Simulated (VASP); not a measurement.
# Al2O3 (R3m) in VASP: a series of runs

Al2O3 is run at these levels: PBEsol+D3(BJ); tasks: single point.

Program: VASP 6.6.1. These are calculated values, not measurements. Logs are shortened: lines on timing, memory, paths and dates and some standing lists are left out, and cuts for length are marked.

## 1. The cell of the first run

Symmetry: R3m, No. 160, trigonal system. The conventional cell has a = 3.002 Å, b = 3.002 Å, c = 17.300 Å, α = 90.00°, β = 90.00°, γ = 120.00°. Within 2.6 Å of Al (site symmetry 3m) lie 6 O at 1.96 to 1.98 Å. Al (site symmetry 3m) has 5 O at 1.73 to 1.96 Å within 2.3 Å. O (site symmetry 3m) has 3 Al at 1.73 Å within 2.3 Å. O (site symmetry 3m) has 4 Al at 1.92 to 1.98 Å and 6 O at 2.56 to 2.61 Å within 2.7 Å. O (site symmetry 3m) has 4 Al at 1.96 Å and 6 O at 2.56 to 2.60 Å within 2.6 Å.

## 2. Single point, PBEsol+D3(BJ)

Input file INCAR:

```
ALGO = Normal
EDIFF = 1E-6
ENCUT = 600
GGA = PS
GGA_COMPAT = False
ISIF = 2
ISMEAR = 0
IVDW = 12
LASPH = True
LCHARG = False
LREAL = False
LWAVE = False
NBANDS = 20
NELM = 120
PREC = Accurate
SIGMA = 0.05
```

Input file KPOINTS:

```
k-points
0
Gamma
  7 7 7
```

Input file POSCAR:

```
Al2O3
1.0
    1.5008430000      0.8665120000      5.7667140000
   -1.5008430000      0.8665120000      5.7667140000
    0.0000000000     -1.7330250000      5.7667140000
Al O
2 3
Direct
    0.8070610000      0.8070610000      0.8070610000
    0.3067400000      0.3067400000      0.3067400000
    0.9718270000      0.9718270000      0.9718270000
    0.4178760000      0.4178760000      0.4178760000
    0.1934950000      0.1934950000      0.1934950000
```

Potentials or basis: VASP PAW PBE potentials, release 64 (Al, O).

Command:

```console
> cat potpaw_PBE.64/Al/POTCAR potpaw_PBE.64/O/POTCAR > POTCAR
> mpirun -np 1 vasp_std > vasp.out
```

OUTCAR:

```text
EDIFF = 1E-6
   ENCUT = 600
   GGA = PS
   ISIF = 2
   ISMEAR = 0
   IVDW = 12
   LASPH = True
   LREAL = False
   NELM = 120
   PREC = Accurate
 IVDW          = 12

 ion  position               nearest neighbor table
   1  0.807  0.807  0.807-   5 1.96   5 1.96   5 1.96   4 1.98   4 1.98   4 1.98   2 3.36   2 3.36
                             2 3.36
   2  0.307  0.307  0.307-   3 1.73   3 1.73   3 1.73   4 1.92   5 1.96   1 3.36   1 3.36   1 3.36

   3  0.972  0.972  0.972-   2 1.73   2 1.73   2 1.73
   4  0.418  0.418  0.418-   2 1.92   1 1.98   1 1.98   1 1.98
   5  0.193  0.193  0.193-   2 1.96   1 1.96   1 1.96   1 1.96

  LATTYP: Found a trigonal (rhomboedric) cell.
 ALAT       =     6.0214917682
 COS(alpha) =     0.8757511207

  Lattice vectors:

 A1 = (   1.5008430000,   0.8665120000,   5.7667140000)
 A2 = (  -1.5008430000,   0.8665120000,   5.7667140000)
 A3 = (   0.0000000000,  -1.7330250000,   5.7667140000)

Analysis of symmetry for initial positions (statically):
=====================================================================
 Subroutine PRICEL returns:
 Original cell was already a primitive cell.

 Routine SETGRP: Setting up the symmetry group for a
 trigonal (rhombohedral) supercell.

 Subroutine GETGRP returns: Found  6 space group operations
 (whereof  6 operations were pure point group operations)
 out of a pool of 12 trial point group operations.

The static configuration has the point symmetry C_3v.

Analysis of symmetry for dynamics (positions and initial velocities):
=====================================================================
 Subroutine PRICEL returns:
 Original cell was already a primitive cell.

 Routine SETGRP: Setting up the symmetry group for a
 trigonal (rhombohedral) supercell.

 Subroutine GETGRP returns: Found  6 space group operations
 (whereof  6 operations were pure point group operations)
 out of a pool of 12 trial point group operations.

The dynamic configuration has the point symmetry C_3v.

 Subroutine INISYM returns: Found  6 space group operations
 (whereof  6 operations are pure point group operations),
 and found     1 'primitive' translations

----------------------------------------------------------------------------------------

                                     Primitive cell

  volume of cell :      44.9976

  direct lattice vectors                    reciprocal lattice vectors
     1.500843000  0.866512000  5.766714000     0.333146105  0.192341944  0.057803005
    -1.500843000  0.866512000  5.766714000    -0.333146105  0.192341944  0.057803005
     0.000000000 -1.733025000  5.766714000     0.000000000 -0.384683888  0.057802972

  length of vectors
     6.021491768  6.021491768  6.021492008     0.389002491  0.389002491  0.389002413

  position of ions in fractional coordinates (direct lattice)
     0.807061000  0.807061000  0.807061000
     0.306740000  0.306740000  0.306740000
     0.971827000  0.971827000  0.971827000
     0.417876000  0.417876000  0.417876000
     0.193495000  0.193495000  0.193495000

  ion indices of the primitive-cell ions
   primitive index   ion index
                 1           1
                 2           2
                 3           3
                 4           4
                 5           5

----------------------------------------------------------------------------------------

 KPOINTS: k-points

Automatic generation of k-mesh.
 Grid dimensions read from file:
 generate k-points for:    7    7    7

 Generating k-lattice:

  Cartesian coordinates                     Fractional coordinates (reciprocal lattice)
     0.047592301  0.027477421  0.008257572     0.142857143  0.000000000  0.000000000
    -0.047592301  0.027477421  0.008257572     0.000000000  0.142857143  0.000000000
     0.000000000 -0.054954841  0.008257567    -0.000000000 -0.000000000  0.142857143

  Length of vectors
     0.055571784  0.055571784  0.055571773

  Shift w.r.t. Gamma in fractional coordinates (k-lattice)
     0.000000000  0.000000000  0.000000000

 Subroutine IBZKPT returns following result:
 ===========================================

 Found     44 irreducible k-points:

 Following reciprocal coordinates:
            Coordinates               Weight
  0.000000  0.000000  0.000000      1.000000
  0.142857  0.000000 -0.000000      6.000000
  0.285714  0.000000 -0.000000      6.000000
  0.428571 -0.000000 -0.000000      6.000000
  0.142857  0.142857 -0.000000      6.000000
  0.285714  0.142857 -0.000000     12.000000
[... 16 lines left out ...]
  0.285714  0.285714  0.142857      6.000000
  0.428571  0.285714  0.142857     12.000000
 [... further k-points ...]
   k-points           NKPTS =     44   k-points in BZ     NKDIM =     44   number of bands    NBANDS=     20
   number of dos      NEDOS =    301   number of ions     NIONS =      5
   total plane-waves  NPLWV = 110592
   dimension x,y,z NGX =    48 NGY =   48 NGZ =   48
   dimension x,y,z NGXF=    96 NGYF=   96 NGZF=   96
   ions per type =               2   3
   NGX,Y,Z   is equivalent  to a cutoff of  13.25, 13.25, 13.25 a.u.
   NGXF,Y,Z  is equivalent  to a cutoff of  26.50, 26.50, 26.50 a.u.
 SYSTEM =  unknown system
   PREC   = accura    normal or accurate (medium, high low for compatibility)
   ISTART =      0    job   : 0-new  1-cont  2-samecut
   ICHARG =      2    charge: 1-file 2-atom 10-const
   ISPIN  =      1    spin polarized calculation?
   LNONCOLLINEAR =      F non collinear calculations
   LSORBIT =      F    spin-orbit coupling
   LASPH  =      T    aspherical Exc in radial PAW
   ENCUT  =  600.0 eV  44.10 Ry    6.64 a.u.  12.03 12.03 12.03*2*pi/ulx,y,z
   NELM   =    120;   NELMIN=  2; NELMDL= -5     # of ELM steps
   EDIFF  = 0.1E-05   stopping-criterion for ELM
   LREAL  =      F    real-space projection
   EDIFFG = 0.1E-04   stopping-criterion for IOM
   NSW    =      0    number of steps for IOM
   IBRION =     -1    ionic relax: 0-MD 1-quasi-New 2-CG
   NFREE  =      0    steps in history (QN), initial steepest desc. (CG)
   ISIF   =      2    stress and relaxation
   ISYM   =      2    0-nonsym 1-usesym 2-fastsym
   POTIM  = 0.5000    time-step for ionic-motion
   TEBEG  =    0.0;   TEEND  =   0.0 temperature during run
   PSTRESS=    0.0 pullay stress
   NELECT =      24.0000    total number of electrons
   NUPDOWN=      -1.0000    fix difference up-down
   EMIN   =  10.00;   EMAX   =-10.00  energy-range for DOS
   EFERMI =   0.00;   METHOD = LEGACY
   ISMEAR =     0;   SIGMA  =   0.05  broadening in eV -4-tet -1-fermi 0-gaus
   EFERMI_NEDOS =   21; number of points for ismear=-14 and -15
   IALGO  =     38    algorithm
   IMIX   =      4    mixing-type and parameters
     AMIX     =   0.40;   BMIX     =  1.00
     AMIX_MAG =   1.60;   BMIX_MAG =  1.00
  volume/ion in A,a.u.               =       9.00        60.73
  Fermi-wavevector in a.u.,A,eV,Ry     =   1.327645  2.508886 23.982196  1.762642
  Thomas-Fermi vector in A             =   2.456942
   LORBIT       =      0    0 simple, 1 ext, 2 COOP (PROOUT), +10 PAW based schemes
   GGA     = PS    functional components
   LHFCALC =     F    Hartree Fock is set to
   AEXX    =    0.0000 exact exchange contribution
   IVDW    =    12    specifies the selected vdW correction
   LEPSILON=     F    determine dielectric tensor
   LRPA    =     F    only Hartree local field effects (RPA)
 non-spin polarized calculation
 Gauss-broadening in eV      SIGMA  =   0.05
  energy-cutoff  :      600.00
  volume of cell :       45.00
 maximum number of plane-waves:      1523
   NGX = 23   NGY = 23   NGZ = 23

 number of electron      24.0000000 magnetization

 Free energy of the ion-electron system (eV)
  ---------------------------------------------------
  ext. energy  EPLUGINS =         0.00000000
  ---------------------------------------------------
  free energy    TOTEN  =       -38.79158786 eV

  energy without entropy =      -38.79158786  energy(sigma->0) =      -38.79158786

 E-fermi :   6.4442     XC(G=0): -11.6124

 val. band max:        6.2302793010   @ k =   0.0000   0.0000   0.0000
 cond. band min:      10.4140489571   @ k =   0.0000   0.0000   0.0000
 fundamental gap:      4.1837696561
 Fermi energy:         6.4442452020

 k-point     1 :       0.0000    0.0000    0.0000
  band No.  band energies     occupation
      1     -13.5780      2.00000
      2     -11.7955      2.00000
      3     -10.6369      2.00000
      4       1.1517      2.00000
      5       1.7112      2.00000
      6       2.3262      2.00000
[... 12 lines left out ...]
     19      20.0858      0.00000
     20      20.0858      0.00000

 k-point     2 :       0.1429    0.0000   -0.0000
  band No.  band energies     occupation
      1     -13.3670      2.00000
      2     -11.6795      2.00000
      3     -10.5537      2.00000
      4       0.6429      2.00000
      5       1.5238      2.00000
      6       2.2010      2.00000
[... 12 lines left out ...]
     19      19.8843      0.00000
     20      20.6293      0.00000

 k-point     3 :       0.2857    0.0000   -0.0000
  band No.  band energies     occupation
      1     -12.8290      2.00000
      2     -11.3829      2.00000
      3     -10.4190      2.00000
      4      -0.3727      2.00000
      5       0.9397      2.00000
      6       1.8679      2.00000
[... 12 lines left out ...]
     19      20.1295      0.00000
     20      20.7777      0.00000

 k-point     4 :       0.4286   -0.0000   -0.0000
  band No.  band energies     occupation
      1     -12.3014      2.00000
      2     -11.0514      2.00000
      3     -10.4505      2.00000
      4      -1.1609      2.00000
      5       0.4569      2.00000
      6       1.1300      2.00000
[... 429 lines left out ...]
 k-point    23 :       0.2857    0.2857    0.1429
  band No.  band energies     occupation
      1     -13.2805      2.00000
      2     -11.9453      2.00000
      3     -10.3530      2.00000
      4       0.4903      2.00000
      5       1.4965      2.00000
      6       2.1776      2.00000
[... 12 lines left out ...]
     19      20.1494      0.00000
     20      20.6367      0.00000

 k-point    24 :       0.4286    0.2857    0.1429
  band No.  band energies     occupation
      1     -12.9022      2.00000
      2     -11.7142      2.00000
      3     -10.2838      2.00000
      4       0.2146      2.00000
      5       1.0174      2.00000
      6       1.7194      2.00000
[... 12 lines left out ...]
     19      20.1937      0.00000
     20      20.3755      0.00000

 [... further k-points ...]

------------------------ aborting loop because EDIFF is reached ----------------------------------------

 Edisp (eV)   -0.91746

 E8    (eV) :    -0.5530

  FORCE on cell =-STRESS in cart. coord.  units (eV):
  Direction    XX          YY          ZZ          XY          YZ          ZX
  --------------------------------------------------------------------------------------
  -------------------------------------------------------------------------------------
  Total      -0.05511    -0.05511    -0.58792     0.00000     0.00000     0.00000
  in kB      -1.96230    -1.96230   -20.93341     0.00000     0.00000     0.00000
  external pressure =       -8.29 kB  Pullay stress =        0.00 kB

 VOLUME and BASIS-vectors are now :
 -----------------------------------------------------------------------------
  energy-cutoff  :      600.00
  volume of cell :       45.00
      direct lattice vectors                 reciprocal lattice vectors
     1.500843000  0.866512000  5.766714000     0.333146105  0.192341944  0.057803005
    -1.500843000  0.866512000  5.766714000    -0.333146105  0.192341944  0.057803005
     0.000000000 -1.733025000  5.766714000     0.000000000 -0.384683888  0.057802972

 POSITION                                       TOTAL-FORCE (eV/Angst)
 -----------------------------------------------------------------------------------
      0.00000     -0.00000     13.96227         0.000000      0.000000     -0.019530
      0.00000     -0.00000      5.30665         0.000000      0.000000     -0.000330
      0.00000     -0.00000     16.81275         0.000000      0.000000     -0.011627
      0.00000     -0.00000      7.22931         0.000000      0.000000     -0.026501
      0.00000     -0.00000      3.34749         0.000000     -0.000000      0.057988
 -----------------------------------------------------------------------------------
    total drift:                               -0.000000      0.000029     -0.000035

  FREE ENERGIE OF THE ION-ELECTRON SYSTEM (eV)
  ---------------------------------------------------
  free  energy   TOTEN  =       -39.7090456292 eV

  energy  without entropy=      -39.7090456292  energy(sigma->0) =      -39.70904563
```

Wall time 3.6 min (1 thread of AMD EPYC 7R43 (Zen 3), shared host); peak memory 0.26 GiB.

Results:

| Quantity | Value |
| --- | --- |
| Free energy | -39.7090 eV |
| Pressure | -0.8 GPa |
| Largest force | 0.058 eV/Å |
| Band gap on the k mesh | 4.18 eV |
| Dispersion energy per atom | -0.183 eV |

Forces on the atoms (eV/Å):
```
Al   0.000  0.000 -0.020
Al   0.000  0.000  0.000
O    0.000  0.000 -0.012
O    0.000  0.000 -0.027
O    0.000  0.000  0.058
```

Levels at points of the mesh, in eV from the valence-band top:
| k point | band 10 | band 11 | band 12 | band 13 | band 14 | band 15 |
| --- | --- | --- | --- | --- | --- | --- |
| (0.00, 0.00, 0.00) | -1.03 | -1.03 | 0.00 | 4.18 | 7.56 | 7.75 |

Caveat: the PAW data sets were made with another functional, which shifts forces and pressure a little; an odd mesh through Γ misses points on the zone boundary, where band edges can lie.

## 3. Single point, PBEsol+D3(BJ)

This run uses another cell than the first one, of 9.12 Å³/atom.

Input file INCAR:

```
SYSTEM = Al2O3
ALGO = Normal
EDIFF = 1E-6
ENCUT = 600
GGA = PS
GGA_COMPAT = .False.
ISIF = 2
ISMEAR = 0
IVDW = 12
LASPH = .True.
LCHARG = .False.
LREAL = .False.
LWAVE = .False.
NBANDS = 20
NELM = 120
PREC = Accurate
SIGMA = 0.05
```

Input file KPOINTS:

```
k-points
0
Gamma
  7 7 7
  0 0 0
```

POSCAR: that of step 2 with these lines changed.

```diff
@@ -2,5 +2,5 @@
 1.0
-    1.5008430000      0.8665120000      5.7667140000
-   -1.5008430000      0.8665120000      5.7667140000
-    0.0000000000     -1.7330250000      5.7667140000
+    1.5108486200      0.8722887467      5.7667140000
+   -1.5108486200      0.8722887467      5.7667140000
+    0.0000000000     -1.7445785000      5.7667140000
 Al O
```

Potentials or basis: VASP PAW PBE potentials, release 64 (Al, O).

Command:

```console
> cat potpaw_PBE.64/Al/POTCAR potpaw_PBE.64/O/POTCAR > POTCAR
> mpirun -np 1 vasp_std > vasp.out
```

Wall time 2.8 min (1 thread of AMD EPYC 7R43 (Zen 3), shared host); peak memory 0.27 GiB.

Results (log left out):

| Property | Result |
| --- | --- |
| Free energy | -39.7023 eV |
| Pressure | -4.0 GPa |
| Largest force | 0.024 eV/Å |
| Band gap on the k mesh | 4.04 eV |
| Dispersion energy per atom | -0.181 eV |

Forces in eV/Å, atoms in the order of the input:
```
Al   0.000  0.000  0.009
Al   0.000  0.000 -0.015
O    0.000  0.000 -0.012
O    0.000  0.000  0.024
O    0.000  0.000 -0.006
```

Stress tensor (GPa, compression positive):
```
-4.32  0.00  0.00
 0.00 -4.32  0.00
 0.00  0.00 -3.33
```

Levels at points of the mesh, in eV from the valence-band top:
```csv
k point,band 9,band 10,band 11,band 12,band 13,band 14,band 15,band 16
"(0.00, 0.00, 0.00)",-1.94,-1.05,-1.05,0.00,4.04,7.45,7.63,12.24
```

Caveat: the cell stands under tension; the PAW data sets were made with another functional, which shifts forces and pressure a little; an odd mesh through Γ misses points on the zone boundary, where band edges can lie.
